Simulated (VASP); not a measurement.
# Ag in VASP: notebook

The runs below take Ag through single point, with PBEsol.

All numbers are computed with VASP 6.6.1; they aren't measurements. Logs are shortened: lines on timing, memory, paths and dates and some standing lists are left out, and cuts for length are marked.

### 1 The cell of the first run

The cell holds a slab with vacuum, 1 atom: a = 2.867 Å, b = 2.867 Å, c = 16.000 Å, α = 90.00°, β = 90.00°, γ = 90.00°.

### 2 Single point, PBEsol

INCAR

```
ALGO = Normal ; DIPOL = 0.5 0.5 0.500
EDIFF = 1E-6 ; EFIELD = -0.2
ENCUT = 400 ; GGA = PS
GGA_COMPAT = F ; IDIPOL = 3
ISIF = 2 ; ISMEAR = -1
LASPH = T ; LCHARG = F
LDIPOL = T ; LREAL = F
LWAVE = F ; NBANDS = 12
NELM = 120 ; NELMDL = -8
PREC = Accurate ; SIGMA = 0.1
```

KPOINTS

```
k-points
0
Gamma
  11 11 1
```

POSCAR

```
Ag
1.0
    2.8669661195      0.0000000000      0.0000000000
    0.0000000000      2.8669661195      0.0000000000
    0.0000000000      0.0000000000     16.0000000000
Ag
1
Direct
    0.0000000000      0.0000000000      0.5000000000
```

Potentials or basis: VASP PAW PBE potentials, release 64 (Ag).

Launch:

```bash
$ cat potpaw_PBE.64/Ag/POTCAR > POTCAR
$ mpirun -np 1 vasp_std > vasp.out
```

OUTCAR:

```text
EDIFF = 1E-6
   ENCUT = 400
   GGA = PS
   ISIF = 2
   ISMEAR = -1
   LASPH = T
   LREAL = F
   NELM = 120
   NELMDL = -8
   PREC = Accurate

 ion  position               nearest neighbor table
   1  0.000  0.000  0.500-

  LATTYP: Found a simple tetragonal cell.
 ALAT       =     2.8669661195
 C/A-ratio  =     5.5808123756

  Lattice vectors:

 A1 = (   2.8669661195,   0.0000000000,   0.0000000000)
 A2 = (   0.0000000000,   2.8669661195,   0.0000000000)
 A3 = (   0.0000000000,   0.0000000000,  16.0000000000)

Analysis of symmetry for initial positions (statically):
=====================================================================
 Subroutine PRICEL returns:
 Original cell was already a primitive cell.

 Routine SETGRP: Setting up the symmetry group for a
 simple tetragonal supercell.

 Subroutine GETGRP returns: Found 16 space group operations
 (whereof 16 operations were pure point group operations)
 out of a pool of 16 trial point group operations.

The static configuration has the point symmetry D_4h.

Analysis of symmetry for dynamics (positions and initial velocities):
=====================================================================
 An external electric field (EFIELD) may reduce the allowed symmetry operations
 Subroutine PRICEL returns:
 Original cell was already a primitive cell.

 Routine SETGRP: Setting up the symmetry group for a
 simple tetragonal supercell.

 Subroutine GETGRP returns: Found  8 space group operations
 (whereof  8 operations were pure point group operations)
 out of a pool of 16 trial point group operations.

The dynamic configuration has the point symmetry C_4v.

 Subroutine INISYM returns: Found  8 space group operations
 (whereof  8 operations are pure point group operations),
 and found     1 'primitive' translations

----------------------------------------------------------------------------------------

                                     Primitive cell

  volume of cell :     131.5119

  direct lattice vectors                    reciprocal lattice vectors
     2.866966119  0.000000000  0.000000000     0.348800773  0.000000000  0.000000000
     0.000000000  2.866966119  0.000000000     0.000000000  0.348800773  0.000000000
     0.000000000  0.000000000 16.000000000     0.000000000  0.000000000  0.062500000

  length of vectors
     2.866966119  2.866966119 16.000000000     0.348800773  0.348800773  0.062500000

  position of ions in fractional coordinates (direct lattice)
     0.000000000  0.000000000  0.500000000

  ion indices of the primitive-cell ions
[... 84 lines left out ...]
   EFERMI =   0.00;   METHOD = LEGACY
   ISMEAR =    -1;   SIGMA  =   0.10  broadening in eV -4-tet -1-fermi 0-gaus
   EFERMI_NEDOS =   21; number of points for ismear=-14 and -15
   IALGO  =     38    algorithm
   IMIX   =      4    mixing-type and parameters
     AMIX     =   0.40;   BMIX     =  1.00
     AMIX_MAG =   1.60;   BMIX_MAG =  1.00
  volume/ion in A,a.u.               =     131.51       887.49
  Fermi-wavevector in a.u.,A,eV,Ry     =   0.715952  1.352953  6.974177  0.512588
  Thomas-Fermi vector in A             =   1.804247
   LORBIT       =      0    0 simple, 1 ext, 2 COOP (PROOUT), +10 PAW based schemes
   GGA     = PS    functional components
   LHFCALC =     F    Hartree Fock is set to
   AEXX    =    0.0000 exact exchange contribution
   IVDW    =     0    specifies the selected vdW correction
   LEPSILON=     F    determine dielectric tensor
   LRPA    =     F    only Hartree local field effects (RPA)
 non-spin polarized calculation
  energy-cutoff  :      400.00
  volume of cell :      131.51
 maximum number of plane-waves:      2427
 NGX is ok and might be reduce to    20

 number of electron      10.9999996 magnetization

 dipolmoment           0.000000      0.000000     -0.026659 electrons x Angstroem

 Free energy of the ion-electron system (eV)
  ---------------------------------------------------
  ext. energy  EPLUGINS =         0.00000000
  ---------------------------------------------------
  free energy    TOTEN  =        -2.21583358 eV

  energy without entropy =       -2.20593133  energy(sigma->0) =       -2.21088245

 E-fermi :  -3.3007     XC(G=0):  -2.6320

 val. band max:       -3.4806979005   @ k =   0.2727   0.2727   0.0000
 cond. band min:      -3.0543948689   @ k =   0.3636   0.1818   0.0000
 fundamental gap:      0.4263030316
 Fermi energy:        -3.3006945016

 k-point     1 :       0.0000    0.0000    0.0000
  band No.  band energies     occupation
      1      -7.8599      2.00000
      2      -7.8582      2.00000
      3      -5.8837      2.00000
      4      -5.8837      2.00000
      5      -5.8626      2.00000
      6      -5.5487      2.00000
      7      -1.5180      0.00000
      8       1.0417      0.00000
      9       2.3124      0.00000
     10       2.5725      0.00000
     11       4.9459      0.00000
     12       5.3008      0.00000
[... 286 lines left out ...]
 k-point    21 :       0.4545    0.4545    0.0000
  band No.  band energies     occupation
      1      -7.6695      2.00000
      2      -6.7672      2.00000
      3      -6.7558      2.00000
      4      -5.9090      2.00000
      5      -5.0489      2.00000
      6       1.6090      0.00000
      7       2.5671      0.00000
      8       5.4221      0.00000
      9       6.3935      0.00000
     10       7.3301      0.00000
     11       7.9426      0.00000
     12       8.6394      0.00000

------------------------ aborting loop because EDIFF is reached ----------------------------------------

 vacuum level on the upper side and lower side of the slab       (xc-potential included)         1.250        -1.270

  FORCE on cell =-STRESS in cart. coord.  units (eV):
  Direction    XX          YY          ZZ          XY          YZ          ZX
  --------------------------------------------------------------------------------------
  -------------------------------------------------------------------------------------
  Total       -1.8791670     -1.8791670     -0.0519763      0.0000000     -0.0000000      0.0000000
  in kB      -22.8934295    -22.8934295     -0.6332148      0.0000000     -0.0000000      0.0000000
  external PRESSURE =     -15.4733580 kB  Pullay stress =       0.0000000 kB

 VOLUME and BASIS-vectors are now :
 -----------------------------------------------------------------------------
  energy-cutoff  :      400.00
  volume of cell :      131.51
      direct lattice vectors                 reciprocal lattice vectors
     2.866966119  0.000000000  0.000000000     0.348800773  0.000000000  0.000000000
     0.000000000  2.866966119  0.000000000     0.000000000  0.348800773  0.000000000
     0.000000000  0.000000000 16.000000000     0.000000000  0.000000000  0.062500000

 POSITION                                       TOTAL-FORCE (eV/Angst)
 -----------------------------------------------------------------------------------
      0.00000      0.00000      8.00000         0.000000      0.000000     -0.000001
 -----------------------------------------------------------------------------------
    total drift:                                0.000000      0.000000     -0.000001

  FREE ENERGIE OF THE ION-ELECTRON SYSTEM (eV)
  ---------------------------------------------------
  free  energy   TOTEN  =        -2.2158335783 eV

  energy  without entropy=       -2.2059313315  energy(sigma->0) =       -2.21088245

 vacuum level on the upper side and lower side of the slab         2.904         0.407
```

OSZICAR:

```text
N       E                     dE             d eps       ncg     rms          rms(c)
DAV:   1     0.479339037375E+02    0.47934E+02   -0.32672E+03   512   0.511E+02
DAV:   2    -0.866438143955E+00   -0.48800E+02   -0.44081E+02   652   0.122E+02
DAV:   3    -0.231339014742E+01   -0.14470E+01   -0.14404E+01   572   0.239E+01
[... 14 lines left out ...]
DAV:  18    -0.221579619740E+01   -0.19178E-04   -0.37572E-07   564   0.222E-03    0.881E-04
DAV:  19    -0.221582661380E+01   -0.30416E-04   -0.22828E-06   556   0.419E-03    0.462E-04
DAV:  20    -0.221583130701E+01   -0.46932E-05   -0.13343E-07   532   0.115E-03    0.412E-04
DAV:  21    -0.221583279670E+01   -0.14897E-05   -0.50301E-08   548   0.713E-04    0.105E-04
DAV:  22    -0.221583357826E+01   -0.78156E-06   -0.25879E-08   568   0.521E-04
   1 F= -.22158336E+01 E0= -.22108825E+01  d E =-.990225E-02
```

Run time: 33 s. Hardware: 1 thread of Intel Xeon 8481C, shared host; peak memory 0.2 GiB.

Results:

```yaml
Free_energy: -2.2158 eV
Band_gap_on_the_k_mesh: zero (an odd number of electrons rules out a gap without spin polarisation)
```

Caveat: the PAW data sets were made with another functional, which shifts forces and pressure a little.

### 3 Single point, PBEsol

INCAR

```
SYSTEM = Ag
PREC = Accurate
ENCUT = 400
EDIFF = 1E-6
ISMEAR = -1
SIGMA = 0.1
LREAL = .FALSE.
LASPH = .TRUE.
NELM = 120
ALGO = Normal
ISIF = 2
LWAVE = .FALSE.
LCHARG = .TRUE.
LDIPOL = .TRUE.
IDIPOL = 3
DIPOL = 0.5 0.5 0.500
GGA = PS
LELF = .TRUE.
LVHAR = .TRUE.
LVACPOTAV = .TRUE.
NBANDS = 12
EFIELD = -0.2
GGA_COMPAT = .FALSE.
NELMDL = -8
```

KPOINTS

```
Automatic mesh
0
G
  11 11 1
  0 0 0
```

POSCAR is that of step 2.

Potentials or basis: VASP PAW PBE potentials, release 64 (Ag).

Launch:

```bash
$ cat potpaw_PBE.64/Ag/POTCAR > POTCAR
$ mpirun -np 1 vasp_std > vasp.out
```

Run time: 27 s. Hardware: 1 thread of Intel Xeon 8481C, shared host; peak memory 0.2 GiB.

Results (log left out):

```yaml
Free_energy: -2.2158 eV
Band_gap_on_the_k_mesh: zero (an odd number of electrons rules out a gap without spin polarisation)
```

Levels at points of the mesh, in eV from the Fermi level:
| k point | band 2 | band 3 | band 4 | band 5 | band 6 | band 7 | band 8 | band 9 | band 10 | band 11 |
| --- | --- | --- | --- | --- | --- | --- | --- | --- | --- | --- |
| (0.00, 0.00, 0.00) | -4.56 | -2.58 | -2.58 | -2.56 | -2.25 | 1.78 | 4.34 | 5.61 | 5.87 | 8.25 |

Caveat: the PAW data sets were made with another functional, which shifts forces and pressure a little.

### 4 Single point, PBEsol, non-collinear spin, zero start, spin-orbit coupling

INCAR

```
SYSTEM = Ag
PREC = Accurate
ENCUT = 400
EDIFF = 1E-6
ISMEAR = -1
SIGMA = 0.1
LREAL = .FALSE.
LASPH = .TRUE.
NELM = 200
ALGO = Normal
ISIF = 2
LWAVE = .FALSE.
LCHARG = .FALSE.
MAGMOM = 0 0 0
LORBIT = 11
LSORBIT = .TRUE.
GGA_COMPAT = .FALSE.
LORBMOM = .TRUE.
LMAXMIX = 4
LDIPOL = .TRUE.
IDIPOL = 3
DIPOL = 0.5 0.5 0.500
GGA = PS
NBANDS = 22
NELMDL = -8
```

KPOINTS is that of step 3.

POSCAR is that of step 3.

Potentials or basis: VASP PAW PBE potentials, release 64 (Ag).

Launch:

```bash
$ cat potpaw_PBE.64/Ag/POTCAR > POTCAR
$ mpirun -np 1 vasp_ncl > vasp.out
```

OUTCAR:

```text
SYSTEM = Ag
   PREC = Accurate
   ENCUT = 400
   EDIFF = 1E-6
   ISMEAR = -1
   LREAL = .FALSE.
   LASPH = .TRUE.
   NELM = 200
   ISIF = 2
   LORBIT = 11
   LSORBIT = .TRUE.
   GGA = PS
   NELMDL = -8

 ion  position               nearest neighbor table
   1  0.000  0.000  0.500-

  LATTYP: Found a simple tetragonal cell.
 ALAT       =     2.8669661195
 C/A-ratio  =     5.5808123756

  Lattice vectors:

 A1 = (   2.8669661195,   0.0000000000,   0.0000000000)
 A2 = (   0.0000000000,   2.8669661195,   0.0000000000)
 A3 = (   0.0000000000,   0.0000000000,  16.0000000000)

Analysis of symmetry for initial positions (statically):
=====================================================================
 Subroutine PRICEL returns:
 Original cell was already a primitive cell.

 Routine SETGRP: Setting up the symmetry group for a
 simple tetragonal supercell.

 Subroutine GETGRP returns: Found 16 space group operations
 (whereof 16 operations were pure point group operations)
 out of a pool of 16 trial point group operations.

The static configuration has the point symmetry D_4h.

Analysis of symmetry for dynamics (positions and initial velocities):
=====================================================================
 Subroutine PRICEL returns:
 Original cell was already a primitive cell.

 Routine SETGRP: Setting up the symmetry group for a
 simple tetragonal supercell.

 Subroutine GETGRP returns: Found 16 space group operations
 (whereof 16 operations were pure point group operations)
 out of a pool of 16 trial point group operations.

The dynamic configuration has the point symmetry D_4h.

Analysis of structural, dynamic, and magnetic symmetry:
[... 698 lines left out ...]
  Total       -1.8931354     -1.8931354     -0.0473796      0.0000000      0.0000000     -0.0000000
  in kB      -23.0636027    -23.0636027     -0.5772138      0.0000000      0.0000000     -0.0000000
  external PRESSURE =     -15.5681397 kB  Pullay stress =       0.0000000 kB

 VOLUME and BASIS-vectors are now :
 -----------------------------------------------------------------------------
  energy-cutoff  :      400.00
  volume of cell :      131.51
      direct lattice vectors                 reciprocal lattice vectors
     2.866966119  0.000000000  0.000000000     0.348800773  0.000000000  0.000000000
     0.000000000  2.866966119  0.000000000     0.000000000  0.348800773  0.000000000
     0.000000000  0.000000000 16.000000000     0.000000000  0.000000000  0.062500000

 POSITION                                       TOTAL-FORCE (eV/Angst)
 -----------------------------------------------------------------------------------
      0.00000      0.00000      8.00000         0.000000      0.000000      0.000000
 -----------------------------------------------------------------------------------
    total drift:                                0.000000      0.000000      0.000000

  FREE ENERGIE OF THE ION-ELECTRON SYSTEM (eV)
  ---------------------------------------------------
  free  energy   TOTEN  =        -2.2347253633 eV

  energy  without entropy=       -2.2248051513  energy(sigma->0) =       -2.22976526

 vacuum level on the upper side and lower side of the slab         1.578         1.578

 orbital moment (x)

 # of ion     p       d       tot
 ----------------------------------------
  1         0.000   0.000   0.000
 ----------------------------------------
            0.000   0.000   0.000

 orbital moment (y)

 # of ion     p       d       tot
 ----------------------------------------
  1         0.000   0.000   0.000
 ----------------------------------------
            0.000   0.000   0.000

 orbital moment (z)

 # of ion     p       d       tot
 ----------------------------------------
  1         0.000   0.000   0.000
 ----------------------------------------
            0.000   0.000   0.000

 Spin-Orbit-Coupling matrix elements

 Ion:    1  E_soc:     -0.0431118
 l=   1
     0.0000000    -0.0007134    -0.0012546
    -0.0007134     0.0000000    -0.0007134
    -0.0012546    -0.0007134     0.0000000
 l=   2
     0.0000000    -0.0011293     0.0000000    -0.0011293    -0.0058806
    -0.0011293     0.0000000    -0.0034078    -0.0011461    -0.0013868
     0.0000000    -0.0034078     0.0000000    -0.0034078     0.0000000
    -0.0011293    -0.0011461    -0.0034078     0.0000000    -0.0013868
    -0.0058806    -0.0013868     0.0000000    -0.0013868     0.0000000
 l=   3
     0.0000000     0.0000000     0.0000000     0.0000000     0.0000000     0.0000000     0.0000000
     0.0000000     0.0000000     0.0000000     0.0000000     0.0000000     0.0000000     0.0000000
     0.0000000     0.0000000     0.0000000     0.0000000     0.0000000     0.0000000     0.0000000
     0.0000000     0.0000000     0.0000000     0.0000000     0.0000000     0.0000000     0.0000000
     0.0000000     0.0000000     0.0000000     0.0000000     0.0000000     0.0000000     0.0000000
     0.0000000     0.0000000     0.0000000     0.0000000     0.0000000     0.0000000     0.0000000
     0.0000000     0.0000000     0.0000000     0.0000000     0.0000000     0.0000000     0.0000000

 total charge

# of ion       s       p       d       tot
------------------------------------------
    1        0.406   0.106   9.221   9.732

 magnetization (x)

# of ion       s       p       d       tot
------------------------------------------
    1        0.000   0.000  -0.000  -0.000

 magnetization (y)

# of ion       s       p       d       tot
------------------------------------------
    1        0.000   0.000   0.000   0.000

 magnetization (z)

# of ion       s       p       d       tot
------------------------------------------
    1        0.000   0.000   0.000   0.000
```

stdout:

```text
POSCAR found type information on POSCAR Ag
 POSCAR found :  1 types and       1 ions
 scaLAPACK will be used
 -----------------------------------------------------------------------------
|                                                                             |
|                                                                             |
|     You enforced a specific xc type in the INCAR file but a different       |
|     I HOPE YOU KNOW WHAT YOU ARE DOING!                                     |
|                                                                             |
 -----------------------------------------------------------------------------

 LDA part: xc-table for (Slater+PW92), standard interpolation
 POSCAR, INCAR and KPOINTS ok, starting setup
 FFT: planning ... GRIDC
 FFT: planning ... GRID_SOFT
 FFT: planning ... GRID
 WAVECAR not read
 entering main loop
```

It took 1.7 min on 1 thread of Intel Xeon 8481C, shared host; peak memory 0.39 GiB.

What came out:

| Property | Result |
| --- | --- |
| Free energy | -2.2347 eV |
| Net moment | 0.00 μB per cell |
| Valence electrons inside the program's atomic spheres | Ag 9.73 |

Moments on the atoms (μB; x, y, z):
```
Ag  0.00 0.00 0.00
```

Caveat: the PAW data sets were made with another functional, which shifts forces and pressure a little.

[end of part 1 of 2]

The gap in the log of VASP goes by the Fermi energy; the results here count the filled bands.